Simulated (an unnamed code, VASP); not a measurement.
# HPbNO4: VASP beside the unnamed code

File INCAR:

```
SYSTEM = HPbNO4
PREC = Accurate
ENCUT = 520
EDIFF = 1E-6
ISMEAR = -1
SIGMA = 0.05
LREAL = .FALSE.
LASPH = .TRUE.
NELM = 100
ALGO = Normal
ISIF = 2
LWAVE = .FALSE.
LCHARG = .FALSE.
GGA = CA
NBANDS = 31
```

Contents of KPOINTS:

```
Automatic mesh
0
G
  7 7 5
  0 0 0
```

File POSCAR:

```
HPbNO4
1.0
    4.1992300000      0.1111700000      0.1681700000
    1.9160000000      3.8913200000      0.1256800000
    1.7608500000      1.2525900000      6.3726600000
H Pb N O
1 1 1 4
Direct
    0.8914500000      0.6820200000      0.6279600000
    0.1442600000      0.9287200000      0.8835200000
    0.2567000000      0.2886100000      0.3017100000
    0.8310800000      0.6505600000      0.7840500000
    0.3869400000      0.2238000000      0.1129500000
    0.3110400000      0.0357600000      0.4585600000
    0.0772600000      0.6063300000      0.3227500000
```

File input.yaml:

```yaml
crystal:
  lattice:
    - [4.19923, 0.11117, 0.16817]
    - [1.916, 3.89132, 0.12568]
    - [1.76085, 1.25259, 6.37266]
  atoms:
    - { symbol: H, position: [0.89145, 0.68202, 0.62796] }
    - { symbol: Pb, position: [0.14426, 0.92872, 0.88352] }
    - { symbol: "N", position: [0.2567, 0.28861, 0.30171] }
    - { symbol: O, position: [0.83108, 0.65056, 0.78405] }
    - { symbol: O, position: [0.38694, 0.2238, 0.11295] }
    - { symbol: O, position: [0.31104, 0.03576, 0.45856] }
    - { symbol: O, position: [0.07726, 0.60633, 0.32275] }
hamiltonian:
  xc: lda
  pseudopotentials: { kind: paw }
kpoints:
  mp_grid: { grid: [7, 7, 5] }
  band_path:
    path:
      - [[0.0, 0.0, 0.5], [0.0, 0.0, 0.0], [0.5, 0.0, 0.0]]
      - [[0.5, 0.0, 0.5], [0.0, 0.0, 0.0], [0.0, 0.5, 0.0]]
      - [[0.0, 0.5, 0.5], [0.0, 0.0, 0.0], [0.5, 0.5, 0.0]]
      - [[0.5, 0.5, 0.5], [0.0, 0.0, 0.0]]
    npoints: 10
scf:
  occupations: { method: fermi_dirac, width: 0.05 }
  n_extra_bands: 17
output:
  forces: true
  stress: true
  eigenvalues: true
  fatbands: false
  write_density: true
  write_potential: true
  elf: true
  volumetric_format: npy
```

Alike in both runs: functional LDA; k mesh 7 × 7 × 5; occupations fermi-dirac, width 0.05 eV; no spin polarisation.

```csv
,VASP,unnamed code
version,VASP 6.6.1,unnamed code
potentials or method,"VASP PAW LDA potentials, release 64 (H, Pb_d, N, O)",unnamed-code PAW
plane-wave cutoff (eV),520,420
valence electrons in the cell,44,44
task,single point,band structure
```

The unnamed code gave:

* gap on the k mesh at the Fermi level (eV): 2.74
* least direct gap on the mesh (eV): 2.76
* pressure (GPa): -6.2
* traceless stress, the component that is largest in VASP (GPa): 1.97
* rms of the force components (eV/Å): 0.351

**Question.** Which values does VASP return?

**Answer.** gap on the k mesh at the Fermi level (eV): 2.70; least direct gap on the mesh (eV): 2.72; pressure (GPa): -5.0; traceless stress, the component that is largest in VASP (GPa): 0.68; rms of the force components (eV/Å): 0.203.

LDA's correlation is that of Perdew and Zunger in VASP and of Perdew and Wang (1992) in the unnamed code. Atom by atom the forces differ by 0.237 eV/Å (rms over components). One of these differences is far larger than is usual between the two programs; its cause wasn't traced.

Neither program's run includes spin-orbit coupling. Noted on VASP's run: the standard files for N, O and F lose accuracy on very short bonds.

How long it took:

|  | VASP | unnamed code |
| --- | --- | --- |
| wall time | not given | 5.5 s |
| run on | 1 core | 8 threads |
| processor | Intel Xeon 6975P-C (Granite Rapids) | Intel Xeon 6975P-C (Granite Rapids) |
| launch command | `mpirun -np 1 vasp_std > vasp.out` | `dft run input.yaml --threads 8 --pin off --max-ram 20480MiB --backend cpu --events-out ev --progress --plain --runs-dir out` |

Each run was timed once on a shared host, so it is rough. A run may also have computed things that aren't shown. The unnamed code was a development build. These times show the scale of the cost.
